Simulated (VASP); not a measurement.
# Al2GaN3 (R-3m) in VASP: a series of runs, part 2 of 2

VASP 6.6.1. Earlier steps stand in the parts before.

### 3 Single point, PBE, collinear spin, ferromagnetic start

This run uses another cell than the first one, of 15.15 Å³/atom.

File INCAR:

```
ALGO     = Normal         # electronic algorithm
EDIFF    = 1E-6           # SCF threshold, eV
ENCUT    = 600            # plane-wave cutoff, eV
GGA      = PE             # functional
GGA_COMPAT= False        
ISIF     = 2              # what is computed and relaxed
ISMEAR   = 0              # smearing method
ISPIN    = 2              # spin polarisation
LASPH    = True           # aspherical terms in the spheres
LCHARG   = False          # write CHGCAR
LORBIT   = 11             # projections on sites
LREAL    = False          # projectors in reciprocal space
LWAVE    = False          # write WAVECAR
MAGMOM   = 0 0 0 1 1 1    # initial moments
NBANDS   = 30             # bands
NELM     = 200            # most SCF steps
PREC     = Accurate       # precision mode
SIGMA    = 0.1            # smearing width, eV
```

File KPOINTS:

```
k-points
0
Gamma
  6 6 6
```

File POSCAR:

```
Al2GaN3
1.0
    2.0731541300      1.1969361000      6.1066389600
   -2.0731541300      1.1969361000      6.1066389600
    0.0000000000     -2.3938721900      6.1066389600
Al Ga N
2 1 3
Direct
    0.7693458000      0.7693458000      0.7693458000
    0.2306542000      0.2306542000      0.2306542000
    0.5000000000      0.5000000000      0.5000000000
    0.5000000000      0.5000000000      0.0000000000
    0.0000000000      0.5000000000      0.5000000000
    0.5000000000      0.0000000000      0.5000000000
```

Potentials or basis: VASP PAW PBE potentials, release 64 (Al, Ga_d, N).

Command:

```console
$ cat potpaw_PBE.64/Al/POTCAR potpaw_PBE.64/Ga_d/POTCAR potpaw_PBE.64/N/POTCAR > POTCAR
$ mpirun -np 1 vasp_std > vasp.out
```

OUTCAR:

```text
EDIFF = 1E-6
   ENCUT = 600
   GGA = PE
   ISIF = 2
   ISMEAR = 0
   ISPIN = 2
   LASPH = True
   LORBIT = 11
   LREAL = False
   NELM = 200
   PREC = Accurate

 ion  position               nearest neighbor table
   1  0.769  0.769  0.769-   5 2.23   6 2.23   4 2.23   3 2.67   3 2.67   3 2.67   2 3.35   2 3.35
                             2 3.35
   2  0.231  0.231  0.231-   5 2.23   6 2.23   4 2.23   3 2.67   3 2.67   3 2.67   1 3.35   1 3.35
                             1 3.35
   3  0.500  0.500  0.500-   2 2.67   2 2.67   1 2.67   1 2.67   2 2.67   1 2.67
   4  0.500  0.500  0.000-   1 2.23   2 2.23
   5  0.000  0.500  0.500-   1 2.23   2 2.23
   6  0.500  0.000  0.500-   1 2.23   2 2.23

  LATTYP: Found a trigonal (rhomboedric) cell.
 ALAT       =     6.5590901398
 COS(alpha) =     0.8001951710

  Lattice vectors:

 A1 = (   2.0731541300,   1.1969361000,   6.1066389600)
 A2 = (  -2.0731541300,   1.1969361000,   6.1066389600)
 A3 = (   0.0000000000,  -2.3938721900,   6.1066389600)

Analysis of symmetry for initial positions (statically):
=====================================================================
 Subroutine PRICEL returns:
 Original cell was already a primitive cell.

 Routine SETGRP: Setting up the symmetry group for a
 trigonal (rhombohedral) supercell.

 Subroutine GETGRP returns: Found 12 space group operations
 (whereof 12 operations were pure point group operations)
 out of a pool of 12 trial point group operations.

The static configuration has the point symmetry D_3d.

Analysis of symmetry for dynamics (positions and initial velocities):
=====================================================================
 Subroutine PRICEL returns:
 Original cell was already a primitive cell.

 Routine SETGRP: Setting up the symmetry group for a
 trigonal (rhombohedral) supercell.

 Subroutine GETGRP returns: Found 12 space group operations
 (whereof 12 operations were pure point group operations)
 out of a pool of 12 trial point group operations.

The dynamic configuration has the point symmetry D_3d.

Analysis of structural, dynamic, and magnetic symmetry:
=====================================================================
 Subroutine PRICEL returns:
 Original cell was already a primitive cell.

 Routine SETGRP: Setting up the symmetry group for a
 trigonal (rhombohedral) supercell.

 Subroutine GETGRP returns: Found 12 space group operations
 (whereof 12 operations were pure point group operations)
 out of a pool of 12 trial point group operations.

The overall configuration has the point symmetry D_3d.

 Subroutine INISYM returns: Found 12 space group operations
 (whereof 12 operations are pure point group operations),
 and found     1 'primitive' translations

----------------------------------------------------------------------------------------

                                     Primitive cell

  volume of cell :      90.9193

  direct lattice vectors                    reciprocal lattice vectors
     2.073154130  1.196936100  6.106638960     0.241178402  0.139244415  0.054585400
    -2.073154130  1.196936100  6.106638960    -0.241178402  0.139244415  0.054585400
[... 98 lines left out ...]
   NFREE  =      0    steps in history (QN), initial steepest desc. (CG)
   ISIF   =      2    stress and relaxation
   ISYM   =      2    0-nonsym 1-usesym 2-fastsym
   POTIM  = 0.5000    time-step for ionic-motion
   TEBEG  =    0.0;   TEEND  =   0.0 temperature during run
   PSTRESS=    0.0 pullay stress
   NELECT =      34.0000    total number of electrons
   NUPDOWN=      -1.0000    fix difference up-down
   EMIN   =  10.00;   EMAX   =-10.00  energy-range for DOS
   EFERMI =   0.00;   METHOD = LEGACY
   ISMEAR =     0;   SIGMA  =   0.10  broadening in eV -4-tet -1-fermi 0-gaus
   EFERMI_NEDOS =   21; number of points for ismear=-14 and -15
   IALGO  =     38    algorithm
   IMIX   =      4    mixing-type and parameters
     AMIX     =   0.40;   BMIX     =  1.00
     AMIX_MAG =   1.60;   BMIX_MAG =  1.00
  volume/ion in A,a.u.               =      15.15       102.26
  Fermi-wavevector in a.u.,A,eV,Ry     =   1.179458  2.228852 18.927350  1.391121
  Thomas-Fermi vector in A             =   2.315768
   LORBIT       =     11    0 simple, 1 ext, 2 COOP (PROOUT), +10 PAW based schemes
   GGA     = PE    functional components
   LHFCALC =     F    Hartree Fock is set to
   AEXX    =    0.0000 exact exchange contribution
   IVDW    =     0    specifies the selected vdW correction
   LEPSILON=     F    determine dielectric tensor
   LRPA    =     F    only Hartree local field effects (RPA)
 spin polarized calculation
 Gauss-broadening in eV      SIGMA  =   0.10
  energy-cutoff  :      600.00
  volume of cell :       90.92
 maximum number of plane-waves:      3048
 NGX is ok and might be reduce to    54
   NGX = 27   NGY = 27   NGZ = 27

 number of electron      34.0000003 magnetization       0.8527311

 Free energy of the ion-electron system (eV)
  ---------------------------------------------------
  ext. energy  EPLUGINS =         0.00000000
  ---------------------------------------------------
  free energy    TOTEN  =       -27.12531037 eV

  energy without entropy =      -27.11325056  energy(sigma->0) =      -27.11928046

 E-fermi :   4.0882     XC(G=0):  -9.8748

 val. band max:        4.0783489433   @ k =  -0.3333  -0.3333   0.1667
 cond. band min:       4.0889905706   @ k =  -0.3333   0.5000   0.1667
 fundamental gap:      0.0106416272
 Fermi energy:         4.0881766101

 spin component 1

 k-point     1 :       0.0000    0.0000    0.0000
  band No.  band energies     occupation
      1     -12.7594      1.00000
      2     -10.7491      1.00000
      3     -10.7491      1.00000
      4     -10.7326      1.00000
      5     -10.6865      1.00000
      6     -10.6865      1.00000
[... 757 lines left out ...]
     28      13.5333      0.00000
     29      14.2158      0.00000

 [... further k-points ...]

 spin component 2

 k-point     1 :       0.0000    0.0000    0.0000
  band No.  band energies     occupation
      1     -12.3572      1.00000
      2     -10.7493      1.00000
      3     -10.7493      1.00000
      4     -10.7327      1.00000
      5     -10.6859      1.00000
      6     -10.6859      1.00000
[... 757 lines left out ...]
     28      13.6076      0.00000
     29      14.2255      0.00000

 [... further k-points ...]

 [bands above 29 left out]

------------------------ aborting loop because EDIFF is reached ----------------------------------------

  FORCE on cell =-STRESS in cart. coord.  units (eV):
  Direction    XX          YY          ZZ          XY          YZ          ZX
  --------------------------------------------------------------------------------------
  -------------------------------------------------------------------------------------
  Total       -2.9942768     -2.9942768    -14.8282836      0.0000000     -0.0000000      0.0000000
  in kB      -52.7650653    -52.7650655   -261.3036140      0.0000000     -0.0000001      0.0000000
  external PRESSURE =    -122.2779149 kB  Pullay stress =       0.0000000 kB

 VOLUME and BASIS-vectors are now :
 -----------------------------------------------------------------------------
  energy-cutoff  :      600.00
  volume of cell :       90.92
      direct lattice vectors                 reciprocal lattice vectors
     2.073154130  1.196936100  6.106638960     0.241178402  0.139244415  0.054585400
    -2.073154130  1.196936100  6.106638960    -0.241178402  0.139244415  0.054585400
     0.000000000 -2.393872190  6.106638960     0.000000000 -0.278488830  0.054585401

 POSITION                                       TOTAL-FORCE (eV/Angst)
 -----------------------------------------------------------------------------------
      0.00000      0.00000     14.09435         0.000000     -0.000000     -3.393803
      0.00000      0.00000      4.22557         0.000000      0.000000      3.393803
      0.00000      0.00000      9.15996        -0.000000      0.000000      0.000000
      0.00000      1.19694      6.10664         0.000000     -0.000000      0.000000
     -1.03658     -0.59847      6.10664        -0.000000     -0.000000      0.000000
      1.03658     -0.59847      6.10664         0.000000      0.000000      0.000000
 -----------------------------------------------------------------------------------
    total drift:                               -0.000000     -0.000000     -0.000000

  FREE ENERGIE OF THE ION-ELECTRON SYSTEM (eV)
  ---------------------------------------------------
  free  energy   TOTEN  =       -27.1253103680 eV

  energy  without entropy=      -27.1132505552  energy(sigma->0) =      -27.11928046

 total charge

# of ion       s       p       d       tot
------------------------------------------
    1        0.404   0.282   0.000   0.686
    2        0.404   0.282   0.000   0.686
    3        0.983   0.732   9.936  11.652
    4        1.356   2.024   0.000   3.380
    5        1.356   2.024   0.000   3.380
    6        1.356   2.024   0.000   3.380
--------------------------------------------------
tot          5.859   7.367   9.936  23.163

 magnetization (x)

# of ion       s       p       d       tot
------------------------------------------
    1       -0.001  -0.003   0.000  -0.005
    2       -0.001  -0.003   0.000  -0.005
    3        0.002  -0.003  -0.000  -0.001
    4        0.019   0.199   0.000   0.218
    5        0.019   0.199   0.000   0.218
    6        0.019   0.199   0.000   0.218
--------------------------------------------------
tot          0.056   0.586  -0.000   0.643
```

Wall time 15 min (1 thread of Oxide Virtual Turin-like, shared host); peak memory 0.57 GiB.

Results:

```
Free energy                                           : -27.1253 eV
Pressure                                              : -12.2 GPa
Largest force                                         : 3.394 eV/Å
Net moment                                            : 0.85 μB per cell
Site moments                                          : Al -0.01; Ga -0.00; N +0.22 μB
Valence electrons inside the program's atomic spheres : Al 0.69; Ga 11.65; N 3.38
```

Forces on the atoms (eV/Å):
```
Al   0.000  0.000 -3.394
Al   0.000  0.000  3.394
Ga   0.000  0.000  0.000
N    0.000  0.000  0.000
N    0.000  0.000  0.000
N    0.000  0.000  0.000
```

Caveat: the stress differs along the axes, from -26 to -5 GPa; a moment this small can come from the mesh or the smearing; forces of over 1 eV/Å act on the atoms, so gaps and moduli don't describe the material at rest.
